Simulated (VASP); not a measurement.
# Ca4WF8 in VASP: a series of runs

The runs below take Ca4WF8 through single point, with PBE.

Program: VASP 6.6.1. These are calculated values, not measurements. Logs are shortened: lines on timing, memory, paths and dates and some standing lists are left out, and cuts for length are marked.

### Step 1. The cell of the first run

The cell holds a slab with vacuum, 13 atoms: a = 5.407 Å, b = 5.407 Å, c = 16.055 Å, α = 90.00°, β = 90.00°, γ = 90.00°.

### Step 2. Single point, PBE

INCAR

```
SYSTEM = Ca4WF8
PREC     = Accurate       ! precision mode
ENCUT    = 520            ! plane-wave cutoff, eV
EDIFF    = 1E-6           ! SCF threshold, eV
ISMEAR   = 0              ! smearing method
SIGMA    = 0.02           ! smearing width, eV
LREAL    = .False.        ! projectors in reciprocal space
LASPH    = .True.         ! aspherical terms in the spheres
NELM     = 120            ! most SCF steps
ALGO     = Normal         ! electronic algorithm
ISIF     = 2              ! what is computed and relaxed
LWAVE    = .False.        ! write WAVECAR
LCHARG   = .True.         ! write CHGCAR
GGA      = PE             ! functional
LELF     = .True.         ! ELF
LVHAR    = .True.       
NBANDS   = 67             ! bands
GGA_COMPAT= .False.      
NELMDL   = -8
```

KPOINTS

```
Automatic mesh
0
Gamma
  1 1 1
  0 0 0
```

POSCAR

```
Ca4WF8
1.0
    5.4066000000      0.0000000000      0.0000000000
    0.0000000000      5.4066000000      0.0000000000
    0.0000000000      0.0000000000     16.0549500000
Ca F W
4 8 1
Direct
    0.0000000000      0.0000000000      0.0622860862
   -0.0019559427      0.4982634188      0.2118252003
    0.3734274775      0.0467360263      0.3685579214
    0.5000000000      0.5000000000      0.0622860862
    0.1030396182      0.7188787778      0.3347989249
    0.1018564347      0.2441521474      0.4477075917
    0.2470415788      0.2548353864      0.1306905970
    0.2448679392      0.7443946288      0.1302671139
    0.7556142493      0.7462092628      0.1292266871
    0.7617511930      0.2614145674      0.1222622929
    0.6160157955      0.2498159657      0.4564972174
    0.6285691562      0.7175250620      0.3662569488
   -0.1402487700      0.4528825879      0.3926769626
```

Potentials or basis: VASP PAW PBE potentials, release 64 (Ca_sv, F, W_sv).

Launch:

```console
$ cat potpaw_PBE.64/Ca_sv/POTCAR potpaw_PBE.64/F/POTCAR potpaw_PBE.64/W_sv/POTCAR > POTCAR
$ mpirun -np 1 vasp_gam > vasp.out
```

OUTCAR:

```text
SYSTEM = Ca4WF8
   PREC = Accurate
   ENCUT = 520
   EDIFF = 1E-6
   ISMEAR = 0
   LREAL = .False.
   LASPH = .True.
   NELM = 120
   ISIF = 2
   GGA = PE
   NELMDL = -8

 ion  position               nearest neighbor table
   1  0.000  0.000  0.062-  10 2.14   9 2.19   8 2.20   7 2.21
   2  0.998  0.498  0.212-   7 2.29   8 2.29   9 2.30  10 2.31   5 2.38  13 3.01
   3  0.373  0.047  0.369-   6 2.22  11 2.22  12 2.25   5 2.36
   4  0.500  0.500  0.062-  10 2.14   7 2.20   9 2.20   8 2.20
   5  0.103  0.719  0.335-  13 2.16   3 2.36   2 2.38
   6  0.102  0.244  0.448-  13 1.94   3 2.22
   7  0.247  0.255  0.131-   4 2.20   1 2.21   2 2.29
   8  0.245  0.744  0.130-   4 2.20   1 2.20   2 2.29
   9  0.756  0.746  0.129-   1 2.19   4 2.20   2 2.30
  10  0.762  0.261  0.122-   1 2.14   4 2.14   2 2.31
  11  0.616  0.250  0.456-  13 2.00   3 2.22
  12  0.629  0.718  0.366-  13 1.95   3 2.25
  13  0.860  0.453  0.393-   6 1.94  12 1.95  11 2.00   5 2.16   2 3.01

  LATTYP: Found a simple tetragonal cell.
 ALAT       =     5.4066000000
 C/A-ratio  =     2.9695094884

  Lattice vectors:

 A1 = (   5.4066000000,   0.0000000000,   0.0000000000)
 A2 = (   0.0000000000,   5.4066000000,   0.0000000000)
 A3 = (   0.0000000000,   0.0000000000,  16.0549500000)

Analysis of symmetry for initial positions (statically):
=====================================================================
 Subroutine PRICEL returns:
 Original cell was already a primitive cell.

 Routine SETGRP: Setting up the symmetry group for a
 simple tetragonal supercell.

 Subroutine GETGRP returns: Found  1 space group operations
 (whereof  1 operations were pure point group operations)
 out of a pool of 16 trial point group operations.

The static configuration has the point symmetry C_1 .

Analysis of symmetry for dynamics (positions and initial velocities):
=====================================================================
 Subroutine PRICEL returns:
 Original cell was already a primitive cell.

 Routine SETGRP: Setting up the symmetry group for a
 simple tetragonal supercell.

 Subroutine GETGRP returns: Found  1 space group operations
 (whereof  1 operations were pure point group operations)
 out of a pool of 16 trial point group operations.

The dynamic configuration has the point symmetry C_1 .

 Subroutine INISYM returns: Found  1 space group operations
 (whereof  1 operations are pure point group operations),
 and found     1 'primitive' translations

----------------------------------------------------------------------------------------

                                     Primitive cell

  volume of cell :     469.3074

  direct lattice vectors                    reciprocal lattice vectors
     5.406600000  0.000000000  0.000000000     0.184959124  0.000000000  0.000000000
     0.000000000  5.406600000  0.000000000     0.000000000  0.184959124  0.000000000
     0.000000000  0.000000000 16.054950000     0.000000000  0.000000000  0.062286086

  length of vectors
     5.406600000  5.406600000 16.054950000     0.184959124  0.184959124  0.062286086

  position of ions in fractional coordinates (direct lattice)
     0.000000000  0.000000000  0.062286086
     0.998044057  0.498263419  0.211825200
     0.373427478  0.046736026  0.368557921
     0.500000000  0.500000000  0.062286086
     0.103039618  0.718878778  0.334798925
     0.101856435  0.244152147  0.447707592
     0.247041579  0.254835386  0.130690597
     0.244867939  0.744394629  0.130267114
     0.755614249  0.746209263  0.129226687
     0.761751193  0.261414567  0.122262293
     0.616015795  0.249815966  0.456497217
     0.628569156  0.717525062  0.366256949
     0.859751230  0.452882588  0.392676963

  ion indices of the primitive-cell ions
   primitive index   ion index
                 1           1
                 2           2
                 3           3
                 4           4
                 5           5
                 6           6
                 7           7
                 8           8
                 9           9
                10          10
                11          11
                12          12
                13          13

----------------------------------------------------------------------------------------

 KPOINTS: Automatic mesh

Automatic generation of k-mesh.
 Grid dimensions read from file:
 generate k-points for:    1    1    1

 Generating k-lattice:

  Cartesian coordinates                     Fractional coordinates (reciprocal lattice)
     0.184959124  0.000000000  0.000000000     1.000000000  0.000000000  0.000000000
     0.000000000  0.184959124  0.000000000     0.000000000  1.000000000  0.000000000
     0.000000000  0.000000000  0.062286086     0.000000000  0.000000000  1.000000000

  Length of vectors
     0.184959124  0.184959124  0.062286086

  Shift w.r.t. Gamma in fractional coordinates (k-lattice)
     0.000000000  0.000000000  0.000000000

 Subroutine IBZKPT returns following result:
 ===========================================

 Found      1 irreducible k-points:

 Following reciprocal coordinates:
            Coordinates               Weight
  0.000000  0.000000  0.000000      1.000000
   k-points           NKPTS =      1   k-points in BZ     NKDIM =      1   number of bands    NBANDS=     67
   number of dos      NEDOS =    301   number of ions     NIONS =     13
   total plane-waves  NPLWV = 192000
   dimension x,y,z NGX =    40 NGY =   40 NGZ =  120
   dimension x,y,z NGXF=    80 NGYF=   80 NGZF=  240
   ions per type =               4   8   1
   NGX,Y,Z   is equivalent  to a cutoff of  12.30, 12.30, 12.43 a.u.
   NGXF,Y,Z  is equivalent  to a cutoff of  24.60, 24.60, 24.85 a.u.
 SYSTEM =  Ca4WF8
   PREC   = accura    normal or accurate (medium, high low for compatibility)
   ISTART =      0    job   : 0-new  1-cont  2-samecut
   ICHARG =      2    charge: 1-file 2-atom 10-const
   ISPIN  =      1    spin polarized calculation?
   LNONCOLLINEAR =      F non collinear calculations
   LSORBIT =      F    spin-orbit coupling
   LASPH  =      T    aspherical Exc in radial PAW
   ENCUT  =  520.0 eV  38.22 Ry    6.18 a.u.  10.05 10.05 29.85*2*pi/ulx,y,z
   NELM   =    120;   NELMIN=  2; NELMDL= -8     # of ELM steps
   EDIFF  = 0.1E-05   stopping-criterion for ELM
   LREAL  =      F    real-space projection
   EDIFFG = 0.1E-04   stopping-criterion for IOM
   NSW    =      0    number of steps for IOM
   IBRION =     -1    ionic relax: 0-MD 1-quasi-New 2-CG
   NFREE  =      0    steps in history (QN), initial steepest desc. (CG)
   ISIF   =      2    stress and relaxation
   ISYM   =      2    0-nonsym 1-usesym 2-fastsym
   POTIM  = 0.5000    time-step for ionic-motion
   TEBEG  =    0.0;   TEEND  =   0.0 temperature during run
   PSTRESS=    0.0 pullay stress
   NELECT =     110.0000    total number of electrons
   NUPDOWN=      -1.0000    fix difference up-down
   EMIN   =  10.00;   EMAX   =-10.00  energy-range for DOS
   EFERMI =   0.00;   METHOD = LEGACY
   ISMEAR =     0;   SIGMA  =   0.02  broadening in eV -4-tet -1-fermi 0-gaus
   EFERMI_NEDOS =   21; number of points for ismear=-14 and -15
   IALGO  =     38    algorithm
   IMIX   =      4    mixing-type and parameters
     AMIX     =   0.40;   BMIX     =  1.00
     AMIX_MAG =   1.60;   BMIX_MAG =  1.00
  volume/ion in A,a.u.               =      36.10       243.62
  Fermi-wavevector in a.u.,A,eV,Ry     =   1.009377  1.907445 13.862176  1.018841
  Thomas-Fermi vector in A             =   2.142301
   LORBIT       =      0    0 simple, 1 ext, 2 COOP (PROOUT), +10 PAW based schemes
   GGA     = PE    functional components
   LHFCALC =     F    Hartree Fock is set to
   AEXX    =    0.0000 exact exchange contribution
   IVDW    =     0    specifies the selected vdW correction
   LEPSILON=     F    determine dielectric tensor
   LRPA    =     F    only Hartree local field effects (RPA)
 non-spin polarized calculation
 Gauss-broadening in eV      SIGMA  =   0.02
  energy-cutoff  :      520.00
  volume of cell :      469.31
 maximum number of plane-waves:      6296
   NGX = 21   NGY = 21   NGZ = 59

 number of electron     110.0000030 magnetization

 Free energy of the ion-electron system (eV)
  ---------------------------------------------------
  ext. energy  EPLUGINS =         0.00000000
  ---------------------------------------------------
  free energy    TOTEN  =       -69.66078947 eV

  energy without entropy =      -69.64057924  energy(sigma->0) =      -69.65068435

 E-fermi :  -0.4981     XC(G=0):  -5.3561

 val. band max:       -0.5047852450   @ k =   0.0000   0.0000   0.0000
 cond. band min:      -0.4914991327   @ k =   0.0000   0.0000   0.0000
 fundamental gap:      0.0132861122
 Fermi energy:        -0.4981421889

 k-point     1 :       0.0000    0.0000    0.0000
  band No.  band energies     occupation
      1     -75.9692      2.00000
      2     -42.5892      2.00000
      3     -41.7030      2.00000
      4     -41.6721      2.00000
      5     -41.5542      2.00000
      6     -41.0205      2.00000
[... 59 lines left out ...]
     66       2.7792      0.00000
     67       2.8836      0.00000

------------------------ aborting loop because EDIFF is reached ----------------------------------------

  FORCE on cell =-STRESS in cart. coord.  units (eV):
  Direction    XX          YY          ZZ          XY          YZ          ZX
  --------------------------------------------------------------------------------------
  -------------------------------------------------------------------------------------
  Total        7.5130530      4.4789915      1.2263264     -1.9272178     -0.2368604     -0.4001790
  in kB       25.6489503     15.2909117      4.1865783     -6.5793644     -0.8086221     -1.3661785
  external PRESSURE =      15.0421468 kB  Pullay stress =       0.0000000 kB

 VOLUME and BASIS-vectors are now :
 -----------------------------------------------------------------------------
  energy-cutoff  :      520.00
  volume of cell :      469.31
      direct lattice vectors                 reciprocal lattice vectors
     5.406600000  0.000000000  0.000000000     0.184959124  0.000000000  0.000000000
     0.000000000  5.406600000  0.000000000     0.000000000  0.184959124  0.000000000
     0.000000000  0.000000000 16.054950000     0.000000000  0.000000000  0.062286086

 POSITION                                       TOTAL-FORCE (eV/Angst)
 -----------------------------------------------------------------------------------
      0.00000      0.00000      1.00000         0.226202     -0.186562     -0.259569
      5.39603      2.69391      3.40084         0.062991      0.146457     -0.728524
      2.01897      0.25268      5.91718         0.041087      0.171997      0.001588
      2.70330      2.70330      1.00000        -0.182951      0.205027     -0.259075
      0.55709      3.88669      5.37518         0.051217     -0.148571     -0.562989
      0.55070      1.32003      7.18792        -0.063031      0.048631      0.054804
      1.33565      1.37779      2.09823        -0.065062      0.027044      0.338845
      1.32390      4.02464      2.09143        -0.071112     -0.063000      0.128146
      4.08530      4.03446      2.07473         0.029149     -0.083609      0.255399
      4.11848      1.41336      1.96291         0.053112      0.070296      0.223709
      3.33055      1.35066      7.32904        -0.106922     -0.058740      0.169089
      3.39842      3.87937      5.88024        -0.070103     -0.074269      0.048632
      4.64833      2.44855      6.30441         0.095424     -0.054700      0.589945
 -----------------------------------------------------------------------------------
    total drift:                                0.001329     -0.000194      0.005416

  FREE ENERGIE OF THE ION-ELECTRON SYSTEM (eV)
  ---------------------------------------------------
  free  energy   TOTEN  =       -69.6607894687 eV

  energy  without entropy=      -69.6405792364  energy(sigma->0) =      -69.65068435
```

Wall time 3.9 min (1 thread of AMD EPYC 7R13, shared host); peak memory 0.42 GiB.

Results:

| Property | Result |
| --- | --- |
| Free energy | -69.6608 eV |
| Largest force | 0.746 eV/Å |

Forces on the atoms (eV/Å):
```
Ca   0.226 -0.187 -0.260
Ca   0.063  0.146 -0.729
Ca   0.041  0.172  0.002
Ca  -0.183  0.205 -0.259
F    0.051 -0.149 -0.563
F   -0.063  0.049  0.055
F   -0.065  0.027  0.339
F   -0.071 -0.063  0.128
F    0.029 -0.084  0.255
F    0.053  0.070  0.224
F   -0.107 -0.059  0.169
F   -0.070 -0.074  0.049
W    0.095 -0.055  0.590
```

Caveat: the k points lie up to 1.16 Å⁻¹ apart, too coarse for converged energies, forces and pressures; there is no dipole correction, which matters where the two faces differ; spin-orbit coupling is left out, which moves the levels of the heavy elements.

(Part 1 of 2 ends here.)
